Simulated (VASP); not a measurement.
# LiTa3O4 (P1) in VASP: single point with PBE

Aim: the single point of LiTa3O4 with PBE.

Everything below comes from runs of VASP 6.6.1. Logs are shortened: lines on timing, memory, paths and dates and some standing lists are left out, and cuts for length are marked.

## (1) The cell of the first run

The typed cell holds 8 atoms: a = 2.875 Å, b = 2.923 Å, c = 10.870 Å, α = 92.48°, β = 92.10°, γ = 91.62°.

## (2) Single point, PBE

Input file INCAR:

```
PREC = Accurate ; ENCUT = 520
EDIFF = 1E-6 ; ISMEAR = 0
SIGMA = 0.1 ; LREAL = False
LASPH = True ; NELM = 80
ALGO = Normal ; ISIF = 2
LWAVE = False ; LCHARG = False
GGA = PE ; NBANDS = 40
```

Input file KPOINTS:

```
regular mesh
0
Gamma
  10 10 4
```

Input file POSCAR:

```
LiTa3O4
1.0
    2.8751621639      0.0028579492     -0.0054005187
   -0.0853199375      2.9222425616      0.0047131864
   -0.3782945896     -0.4999809551     10.8521738023
Li Ta O
1 3 4
Direct
    0.7950392501      0.9809309545      0.8597547464
    0.6342748861      0.0582844631      0.3840727246
    0.3435252218      0.4395752243      0.5978909321
    0.0871184225      0.5129526261      0.0863043830
    0.8575197893      0.9550500639      0.6835700198
    0.5952196005      0.0221037092      0.1435243223
    0.5648999013      0.4890164640      0.9487797872
    0.1224029287      0.5420864947      0.2961030147
```

Potentials or basis: VASP PAW PBE potentials, release 64 (Li_sv, Ta_pv, O).

On the command line:

```
> cat potpaw_PBE.64/Li_sv/POTCAR potpaw_PBE.64/Ta_pv/POTCAR potpaw_PBE.64/O/POTCAR > POTCAR
> mpirun -np 1 vasp_std > vasp.out
```

OUTCAR:

```text
PREC = Accurate
   ENCUT = 520
   EDIFF = 1E-6
   ISMEAR = 0
   LREAL = False
   LASPH = True
   NELM = 80
   ISIF = 2
   GGA = PE

 ion  position               nearest neighbor table
   1  0.795  0.981  0.860-   7 1.89   7 1.89   5 1.93   4 2.94   4 2.97
   2  0.634  0.058  0.384-   8 2.23   8 2.24   8 2.28   8 2.29   6 2.61   3 2.70   3 3.13   3 3.18

   3  0.344  0.440  0.598-   5 2.22   5 2.23   5 2.28   5 2.28   2 2.70   2 3.13   2 3.18
   4  0.087  0.513  0.086-   7 2.07   7 2.08   6 2.11   6 2.12   6 2.17   6 2.17   8 2.28   1 2.94
                             1 2.97
   5  0.858  0.955  0.684-   1 1.93   3 2.22   3 2.23   3 2.28   3 2.28
   6  0.595  0.022  0.144-   4 2.11   4 2.12   4 2.17   4 2.17   2 2.61
   7  0.565  0.489  0.949-   1 1.89   1 1.89   4 2.07   4 2.08
   8  0.122  0.542  0.296-   2 2.23   2 2.24   4 2.28   2 2.28   2 2.29

  LATTYP: Found a triclinic cell.
 ALAT       =    11.1334758636
 B/A-ratio  =     0.2625857067
 C/A-ratio  =     0.2582453756
 COS(alpha) =     0.0281936352
 COS(beta)  =     0.0432568014
 COS(gamma) =     0.2202600692

  Lattice vectors:

 A1 = (  -0.4636145271,   2.4222616065,  10.8568869887)
 A2 = (  -0.0853199375,   2.9222425616,   0.0047131864)
 A3 = (  -2.8751621639,  -0.0028579492,   0.0054005187)

Analysis of symmetry for initial positions (statically):
=====================================================================
 Subroutine PRICEL returns:
 Original cell was already a primitive cell.

 Routine SETGRP: Setting up the symmetry group for a
 triclinic supercell.

 Subroutine GETGRP returns: Found  1 space group operations
 (whereof  1 operations were pure point group operations)
 out of a pool of  2 trial point group operations.

The static configuration has the point symmetry C_1 .

Analysis of symmetry for dynamics (positions and initial velocities):
=====================================================================
 Subroutine PRICEL returns:
 Original cell was already a primitive cell.

 Routine SETGRP: Setting up the symmetry group for a
 triclinic supercell.

 Subroutine GETGRP returns: Found  1 space group operations
 (whereof  1 operations were pure point group operations)
 out of a pool of  2 trial point group operations.

The dynamic configuration has the point symmetry C_1 .

 Subroutine INISYM returns: Found  1 space group operations
 (whereof  1 operations are pure point group operations),
 and found     1 'primitive' translations

----------------------------------------------------------------------------------------

                                     Primitive cell

  volume of cell :      91.1823

  direct lattice vectors                    reciprocal lattice vectors
     2.875162164  0.002857949 -0.005400519     0.347820046  0.010134901  0.012591551
    -0.085319937  2.922242562  0.004713186    -0.000310530  0.342168467  0.015753548
    -0.378294590 -0.499980955 10.852173802     0.000173225 -0.000143563  0.092146861

  length of vectors
     2.875168656  2.923491627 10.870269729     0.348195416  0.342531065  0.092147136

  position of ions in fractional coordinates (direct lattice)
     0.795039250  0.980930955  0.859754746
     0.634274886  0.058284463  0.384072725
     0.343525222  0.439575224  0.597890932
     0.087118422  0.512952626  0.086304383
     0.857519789  0.955050064  0.683570020
     0.595219601  0.022103709  0.143524322
     0.564899901  0.489016464  0.948779787
     0.122402929  0.542086495  0.296103015

  ion indices of the primitive-cell ions
   primitive index   ion index
                 1           1
                 2           2
                 3           3
                 4           4
                 5           5
                 6           6
                 7           7
                 8           8

----------------------------------------------------------------------------------------

 KPOINTS: regular mesh

Automatic generation of k-mesh.
 Grid dimensions read from file:
 generate k-points for:   10   10    4

 Generating k-lattice:

  Cartesian coordinates                     Fractional coordinates (reciprocal lattice)
     0.034782005  0.001013490  0.001259155     0.100000000 -0.000000000  0.000000000
    -0.000031053  0.034216847  0.001575355    -0.000000000  0.100000000  0.000000000
     0.000043306 -0.000035891  0.023036715     0.000000000 -0.000000000  0.250000000

  Length of vectors
     0.034819542  0.034253106  0.023036784

  Shift w.r.t. Gamma in fractional coordinates (k-lattice)
     0.000000000  0.000000000  0.000000000

 Subroutine IBZKPT returns following result:
 ===========================================

 Found    204 irreducible k-points:

 Following reciprocal coordinates:
            Coordinates               Weight
  0.000000  0.000000  0.000000      1.000000
  0.100000  0.000000  0.000000      2.000000
  0.200000  0.000000  0.000000      2.000000
  0.300000 -0.000000  0.000000      2.000000
  0.400000  0.000000  0.000000      2.000000
  0.500000  0.000000 -0.000000      1.000000
[... 16 lines left out ...]
 -0.400000  0.200000 -0.000000      2.000000
 -0.300000  0.200000  0.000000      2.000000
 [... further k-points ...]
   k-points           NKPTS =    204   k-points in BZ     NKDIM =    204   number of bands    NBANDS=     40
   number of dos      NEDOS =    301   number of ions     NIONS =      8
   total plane-waves  NPLWV =  48384
   dimension x,y,z NGX =    24 NGY =   24 NGZ =   84
   dimension x,y,z NGXF=    48 NGYF=   48 NGZF=  168
   ions per type =               1   3   4
   NGX,Y,Z   is equivalent  to a cutoff of  13.88, 13.65, 12.85 a.u.
   NGXF,Y,Z  is equivalent  to a cutoff of  27.75, 27.30, 25.69 a.u.
 SYSTEM =  unknown system
   PREC   = accura    normal or accurate (medium, high low for compatibility)
   ISTART =      0    job   : 0-new  1-cont  2-samecut
   ICHARG =      2    charge: 1-file 2-atom 10-const
   ISPIN  =      1    spin polarized calculation?
   LNONCOLLINEAR =      F non collinear calculations
   LSORBIT =      F    spin-orbit coupling
   LASPH  =      T    aspherical Exc in radial PAW
   ENCUT  =  520.0 eV  38.22 Ry    6.18 a.u.   5.35  5.44 20.21*2*pi/ulx,y,z
   NELM   =     80;   NELMIN=  2; NELMDL= -5     # of ELM steps
   EDIFF  = 0.1E-05   stopping-criterion for ELM
   LREAL  =      F    real-space projection
   EDIFFG = 0.1E-04   stopping-criterion for IOM
   NSW    =      0    number of steps for IOM
   IBRION =     -1    ionic relax: 0-MD 1-quasi-New 2-CG
   NFREE  =      0    steps in history (QN), initial steepest desc. (CG)
   ISIF   =      2    stress and relaxation
   ISYM   =      2    0-nonsym 1-usesym 2-fastsym
   POTIM  = 0.5000    time-step for ionic-motion
   TEBEG  =    0.0;   TEEND  =   0.0 temperature during run
   PSTRESS=    0.0 pullay stress
   NELECT =      60.0000    total number of electrons
   NUPDOWN=      -1.0000    fix difference up-down
   EMIN   =  10.00;   EMAX   =-10.00  energy-range for DOS
   EFERMI =   0.00;   METHOD = LEGACY
   ISMEAR =     0;   SIGMA  =   0.10  broadening in eV -4-tet -1-fermi 0-gaus
   EFERMI_NEDOS =   21; number of points for ismear=-14 and -15
   IALGO  =     38    algorithm
   IMIX   =      4    mixing-type and parameters
     AMIX     =   0.40;   BMIX     =  1.00
     AMIX_MAG =   1.60;   BMIX_MAG =  1.00
  volume/ion in A,a.u.               =      11.40        76.92
  Fermi-wavevector in a.u.,A,eV,Ry     =   1.423929  2.690836 27.586819  2.027574
  Thomas-Fermi vector in A             =   2.544474
   LORBIT       =      0    0 simple, 1 ext, 2 COOP (PROOUT), +10 PAW based schemes
   GGA     = PE    functional components
   LHFCALC =     F    Hartree Fock is set to
   AEXX    =    0.0000 exact exchange contribution
   IVDW    =     0    specifies the selected vdW correction
   LEPSILON=     F    determine dielectric tensor
   LRPA    =     F    only Hartree local field effects (RPA)
 non-spin polarized calculation
 Gauss-broadening in eV      SIGMA  =   0.10
  energy-cutoff  :      520.00
  volume of cell :       91.18
 maximum number of plane-waves:      2481
 NGX is ok and might be reduce to    24

 number of electron      59.9999997 magnetization

 Free energy of the ion-electron system (eV)
  ---------------------------------------------------
  ext. energy  EPLUGINS =         0.00000000
  ---------------------------------------------------
  free energy    TOTEN  =       -71.88975625 eV

  energy without entropy =      -71.87241084  energy(sigma->0) =      -71.88108355

 E-fermi :   6.3191     XC(G=0): -11.8849

 val. band max:        6.3175778770   @ k =   0.1000  -0.3000   0.2500
 cond. band min:       6.3210998627   @ k =   0.2000  -0.3000   0.2500
 fundamental gap:      0.0035219857
 Fermi energy:         6.3190919768

 k-point     1 :       0.0000    0.0000    0.0000
  band No.  band energies     occupation
      1     -39.4721      2.00000
      2     -29.9552      2.00000
      3     -29.5443      2.00000
      4     -29.4106      2.00000
      5     -28.9401      2.00000
      6     -28.5036      2.00000
[... 32 lines left out ...]
     39       9.8853      0.00000
     40      10.1670      0.00000

 k-point     2 :       0.1000    0.0000    0.0000
  band No.  band energies     occupation
      1     -39.4709      2.00000
      2     -29.9400      2.00000
      3     -29.6468      2.00000
      4     -29.4012      2.00000
      5     -28.9260      2.00000
      6     -28.5141      2.00000
[... 32 lines left out ...]
     39       9.9764      0.00000
     40      10.2664      0.00000

 k-point     3 :       0.2000    0.0000    0.0000
  band No.  band energies     occupation
      1     -39.4676      2.00000
      2     -29.9107      2.00000
      3     -29.8961      2.00000
      4     -29.3757      2.00000
      5     -28.8944      2.00000
      6     -28.7063      2.00000
[... 853 lines left out ...]
  band No.  band energies     occupation
      1     -39.4552      2.00000
      2     -30.3821      2.00000
      3     -29.7837      2.00000
      4     -29.5631      2.00000
      5     -29.1041      2.00000
      6     -28.9571      2.00000
[... 32 lines left out ...]
     39      10.6606      0.00000
     40      10.8545      0.00000

 k-point    24 :      -0.3000    0.2000    0.0000
  band No.  band energies     occupation
      1     -39.4585      2.00000
      2     -30.1538      2.00000
      3     -29.8237      2.00000
      4     -29.5971      2.00000
      5     -28.9159      2.00000
      6     -28.8449      2.00000
[... 32 lines left out ...]
     39      10.4824      0.00000
     40      10.8615      0.00000

 [... further k-points ...]
[... 5 lines left out ...]
  --------------------------------------------------------------------------------------
  -------------------------------------------------------------------------------------
  Total        0.3534394      0.2769091      0.1765728      0.0349686     -0.0031348     -0.0097746
  in kB        6.2103320      4.8656076      3.1025858      0.6144383     -0.0550821     -0.1717512
  external PRESSURE =       4.7261752 kB  Pullay stress =       0.0000000 kB

 VOLUME and BASIS-vectors are now :
 -----------------------------------------------------------------------------
  energy-cutoff  :      520.00
  volume of cell :       91.18
      direct lattice vectors                 reciprocal lattice vectors
     2.875162164  0.002857949 -0.005400519     0.347820046  0.010134901  0.012591551
    -0.085319937  2.922242562  0.004713186    -0.000310530  0.342168467  0.015753548
    -0.378294590 -0.499980955 10.852173802     0.000173225 -0.000143563  0.092146861

 POSITION                                       TOTAL-FORCE (eV/Angst)
 -----------------------------------------------------------------------------------
      1.87693      2.43893      9.33054         0.011044      0.000854     -0.008625
      1.67338     -0.01989      4.16487        -0.006318      0.005936      0.028598
      0.72401      0.98659      6.48863         0.005844     -0.004941     -0.027439
      0.17407      1.45607      0.93854        -0.000090     -0.000429      0.026930
      2.12543      2.45157      7.41809         0.000398      0.001072      0.010926
      1.65517     -0.00547      1.55444         0.000489      0.000519      0.033936
      1.22354      0.95627     10.29558        -0.013869     -0.000464     -0.058103
      0.19366      1.43641      3.21526         0.002502     -0.002547     -0.006224
 -----------------------------------------------------------------------------------
    total drift:                                0.000125      0.000216      0.000968

  FREE ENERGIE OF THE ION-ELECTRON SYSTEM (eV)
  ---------------------------------------------------
  free  energy   TOTEN  =       -71.8897562548 eV

  energy  without entropy=      -71.8724108432  energy(sigma->0) =      -71.88108355
```

Wall time 6 min (1 thread of AMD EPYC 9R45 (Zen 5), shared host); peak memory 0.61 GiB.

Results:

```yaml
Free_energy: -71.8898 eV
Largest_force: 0.060 eV/Å
Band_gap_on_the_k_mesh: zero (bands 30 and 31 overlap by 0.45 eV)
```

Forces on the atoms (eV/Å):
```
Li   0.011  0.001 -0.009
Ta  -0.006  0.006  0.029
Ta   0.006 -0.005 -0.027
Ta   0.000  0.000  0.027
O    0.000  0.001  0.011
O    0.000  0.001  0.034
O   -0.014  0.000 -0.058
O    0.003 -0.003 -0.006
```

Caveat: the cutoff is under 1.25 times the usual one of these potentials, so pressure, stress and relaxed cells hold a basis-set (Pulay) error; spin-orbit coupling is left out, which moves the levels of the heavy elements.
